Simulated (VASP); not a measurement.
# MgCu2S2 in VASP: further runs, part 2 of 2

VASP 6.6.1.

### Step 3. Single point, PBE (atoms moved at random)

The input, INCAR:

```
SYSTEM = MgCu2S2
PREC     = Accurate       ! precision mode
ENCUT    = 520            ! plane-wave cutoff, eV
EDIFF    = 1E-6           ! SCF threshold, eV
ISMEAR   = -1             ! smearing method
SIGMA    = 0.05           ! smearing width, eV
LREAL    = .FALSE.        ! projectors in reciprocal space
LASPH    = .TRUE.         ! aspherical terms in the spheres
NELM     = 100            ! most SCF steps
ALGO     = Normal         ! electronic algorithm
ISIF     = 2              ! what is computed and relaxed
LWAVE    = .FALSE.        ! write WAVECAR
LCHARG   = .FALSE.        ! write CHGCAR
GGA      = PE             ! functional
NBANDS   = 26             ! bands
```

The input, KPOINTS:

```
regular mesh
0
G
  8 8 8
  0 0 0
```

The input, POSCAR:

```
MgCu2S2
1.0
    1.9402985351      1.1202318815      6.7863209528
   -1.9402985351      1.1202318815      6.7863209528
    0.0000000000     -2.2404637631      6.7863209528
Cu S Mg
2 2 1
Direct
    0.1486230000      0.1527840000      0.1650590000
    0.6052150000      0.6160010000      0.5988070000
    0.4833360000      0.5049540000      0.5017900000
    0.9891170000      0.9794000000      0.9895170000
    0.3838620000      0.3760100000      0.3682930000
```

Potentials or basis: VASP PAW PBE potentials, release 64 (Cu, S, Mg).

Started as:

```sh
> cat potpaw_PBE.64/Cu/POTCAR potpaw_PBE.64/S/POTCAR potpaw_PBE.64/Mg/POTCAR > POTCAR
> mpirun -np 1 vasp_std > vasp.out
```

OUTCAR:

```text
SYSTEM = MgCu2S2
   PREC = Accurate
   ENCUT = 520
   EDIFF = 1E-6
   ISMEAR = -1
   LREAL = .FALSE.
   LASPH = .TRUE.
   NELM = 100
   ISIF = 2
   GGA = PE

 ion  position               nearest neighbor table
   1  0.149  0.153  0.165-   3 2.21   3 2.26   3 2.27   5 3.17   5 3.20
   2  0.605  0.616  0.599-   3 2.24   4 2.39   4 2.41   4 2.48   5 3.04   5 3.07   5 3.09
   3  0.483  0.505  0.502-   1 2.21   2 2.24   1 2.26   1 2.27   5 2.46
   4  0.989  0.979  0.990-   2 2.39   2 2.41   2 2.48   5 2.50   5 2.51   5 2.55
   5  0.384  0.376  0.368-   3 2.46   4 2.50   4 2.51   4 2.55   2 3.04   2 3.07   2 3.09   1 3.17
                             1 3.20

  LATTYP: Found a trigonal (rhomboedric) cell.
 ALAT       =     7.1465956894
 COS(alpha) =     0.8525758335

  Lattice vectors:

 A1 = (   1.9402985351,   1.1202318815,   6.7863209528)
 A2 = (  -1.9402985351,   1.1202318815,   6.7863209528)
 A3 = (   0.0000000000,  -2.2404637631,   6.7863209528)

Analysis of symmetry for initial positions (statically):
=====================================================================
 Subroutine PRICEL returns:
 Original cell was already a primitive cell.

 Routine SETGRP: Setting up the symmetry group for a
 trigonal (rhombohedral) supercell.

 Subroutine GETGRP returns: Found  1 space group operations
 (whereof  1 operations were pure point group operations)
 out of a pool of 12 trial point group operations.

The static configuration has the point symmetry C_1 .

Analysis of symmetry for dynamics (positions and initial velocities):
=====================================================================
 Subroutine PRICEL returns:
 Original cell was already a primitive cell.

 Routine SETGRP: Setting up the symmetry group for a
 trigonal (rhombohedral) supercell.

 Subroutine GETGRP returns: Found  1 space group operations
 (whereof  1 operations were pure point group operations)
 out of a pool of 12 trial point group operations.

The dynamic configuration has the point symmetry C_1 .

 Subroutine INISYM returns: Found  1 space group operations
 (whereof  1 operations are pure point group operations),
 and found     1 'primitive' translations

----------------------------------------------------------------------------------------

                                     Primitive cell

  volume of cell :      88.5038

  direct lattice vectors                    reciprocal lattice vectors
     1.940298535  1.120231882  6.786320953     0.257692304  0.148778721  0.049118416
    -1.940298535  1.120231882  6.786320953    -0.257692304  0.148778721  0.049118416
     0.000000000 -2.240463763  6.786320953     0.000000000 -0.297557442  0.049118416

  length of vectors
     7.146595689  7.146595689  7.146595689     0.301584234  0.301584234  0.301584234

  position of ions in fractional coordinates (direct lattice)
     0.148623000  0.152784000  0.165059000
     0.605215000  0.616001000  0.598807000
     0.483336000  0.504954000  0.501790000
     0.989117000  0.979400000  0.989517000
     0.383862000  0.376010000  0.368293000

  ion indices of the primitive-cell ions
   primitive index   ion index
                 1           1
                 2           2
                 3           3
                 4           4
                 5           5

[... 25 lines left out ...]

 Following reciprocal coordinates:
            Coordinates               Weight
  0.000000  0.000000  0.000000      1.000000
  0.125000  0.000000 -0.000000      2.000000
  0.000000  0.125000 -0.000000      2.000000
 -0.000000 -0.000000  0.125000      2.000000
  0.250000  0.000000 -0.000000      2.000000
  0.000000  0.250000 -0.000000      2.000000
[... 16 lines left out ...]
  0.375000  0.125000 -0.000000      2.000000
 -0.375000  0.000000 -0.125000      2.000000
 [... further k-points ...]
   k-points           NKPTS =    260   k-points in BZ     NKDIM =    260   number of bands    NBANDS=     26
   number of dos      NEDOS =    301   number of ions     NIONS =      5
   total plane-waves  NPLWV = 157464
   dimension x,y,z NGX =    54 NGY =   54 NGZ =   54
   dimension x,y,z NGXF=   108 NGYF=  108 NGZF=  108
   ions per type =               2   2   1
   NGX,Y,Z   is equivalent  to a cutoff of  12.56, 12.56, 12.56 a.u.
   NGXF,Y,Z  is equivalent  to a cutoff of  25.12, 25.12, 25.12 a.u.
 SYSTEM =  MgCu2S2
   PREC   = accura    normal or accurate (medium, high low for compatibility)
   ISTART =      0    job   : 0-new  1-cont  2-samecut
   ICHARG =      2    charge: 1-file 2-atom 10-const
   ISPIN  =      1    spin polarized calculation?
   LNONCOLLINEAR =      F non collinear calculations
   LSORBIT =      F    spin-orbit coupling
   LASPH  =      T    aspherical Exc in radial PAW
   ENCUT  =  520.0 eV  38.22 Ry    6.18 a.u.  13.29 13.29 13.29*2*pi/ulx,y,z
   NELM   =    100;   NELMIN=  2; NELMDL= -5     # of ELM steps
   EDIFF  = 0.1E-05   stopping-criterion for ELM
   LREAL  =      F    real-space projection
   EDIFFG = 0.1E-04   stopping-criterion for IOM
   NSW    =      0    number of steps for IOM
   IBRION =     -1    ionic relax: 0-MD 1-quasi-New 2-CG
   NFREE  =      0    steps in history (QN), initial steepest desc. (CG)
   ISIF   =      2    stress and relaxation
   ISYM   =      2    0-nonsym 1-usesym 2-fastsym
   POTIM  = 0.5000    time-step for ionic-motion
   TEBEG  =    0.0;   TEEND  =   0.0 temperature during run
   PSTRESS=    0.0 pullay stress
   NELECT =      36.0000    total number of electrons
   NUPDOWN=      -1.0000    fix difference up-down
   EMIN   =  10.00;   EMAX   =-10.00  energy-range for DOS
   EFERMI =   0.00;   METHOD = LEGACY
   ISMEAR =    -1;   SIGMA  =   0.05  broadening in eV -4-tet -1-fermi 0-gaus
   EFERMI_NEDOS =   21; number of points for ismear=-14 and -15
   IALGO  =     38    algorithm
   IMIX   =      4    mixing-type and parameters
     AMIX     =   0.40;   BMIX     =  1.00
     AMIX_MAG =   1.60;   BMIX_MAG =  1.00
  volume/ion in A,a.u.               =      17.70       119.45
  Fermi-wavevector in a.u.,A,eV,Ry     =   1.212984  2.292207 20.018652  1.471329
  Thomas-Fermi vector in A             =   2.348450
   LORBIT       =      0    0 simple, 1 ext, 2 COOP (PROOUT), +10 PAW based schemes
   GGA     = PE    functional components
   LHFCALC =     F    Hartree Fock is set to
   AEXX    =    0.0000 exact exchange contribution
   IVDW    =     0    specifies the selected vdW correction
   LEPSILON=     F    determine dielectric tensor
   LRPA    =     F    only Hartree local field effects (RPA)
 non-spin polarized calculation
  energy-cutoff  :      520.00
  volume of cell :       88.50
 maximum number of plane-waves:      2407
 NGX is ok and might be reduce to    54
   NGX = 27   NGY = 27   NGZ = 27

 number of electron      36.0000000 magnetization

 Free energy of the ion-electron system (eV)
  ---------------------------------------------------
  ext. energy  EPLUGINS =         0.00000000
  ---------------------------------------------------
  free energy    TOTEN  =       -19.90978458 eV

  energy without entropy =      -19.90819606  energy(sigma->0) =      -19.90899032

 E-fermi :   5.7102     XC(G=0):  -9.9064

 val. band max:        5.7019564182   @ k =   0.0000   0.0000   0.0000
 cond. band min:       5.8138406723   @ k =   0.2500   0.2500   0.2500
 fundamental gap:      0.1118842542
 Fermi energy:         5.7101752763

 k-point     1 :       0.0000    0.0000    0.0000
  band No.  band energies     occupation
      1      -9.3541      2.00000
      2      -8.5913      2.00000
      3      -1.1976      2.00000
      4       0.6259      2.00000
      5       0.6421      2.00000
      6       0.7318      2.00000
[... 685 lines left out ...]
     25      11.5376      0.00000
     26      12.1274      0.00000

 [... further k-points ...]

------------------------ aborting loop because EDIFF is reached ----------------------------------------

  FORCE on cell =-STRESS in cart. coord.  units (eV):
  Direction    XX          YY          ZZ          XY          YZ          ZX
  --------------------------------------------------------------------------------------
  -------------------------------------------------------------------------------------
  Total        0.6516500      0.3161867      0.2917476     -0.2464701     -0.0776183     -0.0209374
  in kB       11.7967635      5.7238993      5.2814819     -4.4618260     -1.4051175     -0.3790272
  external PRESSURE =       7.6007149 kB  Pullay stress =       0.0000000 kB

 VOLUME and BASIS-vectors are now :
 -----------------------------------------------------------------------------
  energy-cutoff  :      520.00
  volume of cell :       88.50
      direct lattice vectors                 reciprocal lattice vectors
     1.940298535  1.120231882  6.786320953     0.257692304  0.148778721  0.049118416
    -1.940298535  1.120231882  6.786320953    -0.257692304  0.148778721  0.049118416
     0.000000000 -2.240463763  6.786320953     0.000000000 -0.297557442  0.049118416

 POSITION                                       TOTAL-FORCE (eV/Angst)
 -----------------------------------------------------------------------------------
     -0.00807     -0.03216      3.16559        -0.216005      0.101580      0.068562
     -0.02093      0.02644     12.35126         0.036624     -0.007573      0.126993
     -0.04195     -0.01713     10.11216         0.228520     -0.119580     -0.534222
      0.01885     -0.01178     20.07417        -0.049726      0.127179      0.038184
      0.01524      0.02609      7.65609         0.000587     -0.101606      0.300483
 -----------------------------------------------------------------------------------
    total drift:                               -0.000025      0.000076      0.000671

  FREE ENERGIE OF THE ION-ELECTRON SYSTEM (eV)
  ---------------------------------------------------
  free  energy   TOTEN  =       -19.9097845757 eV

  energy  without entropy=      -19.9081960566  energy(sigma->0) =      -19.90899032
```

Wall time 29 min (1 thread of Intel Xeon Platinum 8488C (Sapphire Rapids), shared host); peak memory 0.82 GiB.

What came out:

| Quantity | Value |
| --- | --- |
| Free energy | -19.9098 eV |
| Pressure | 0.8 GPa |
| Largest force | 0.593 eV/Å |

Forces on the atoms (eV/Å):
```
Cu  -0.216  0.102  0.069
Cu   0.037 -0.008  0.127
S    0.229 -0.120 -0.534
S   -0.050  0.127  0.038
Mg   0.001 -0.102  0.300
```

Caveat: the cell differs from its parent crystal (atoms moved at random).
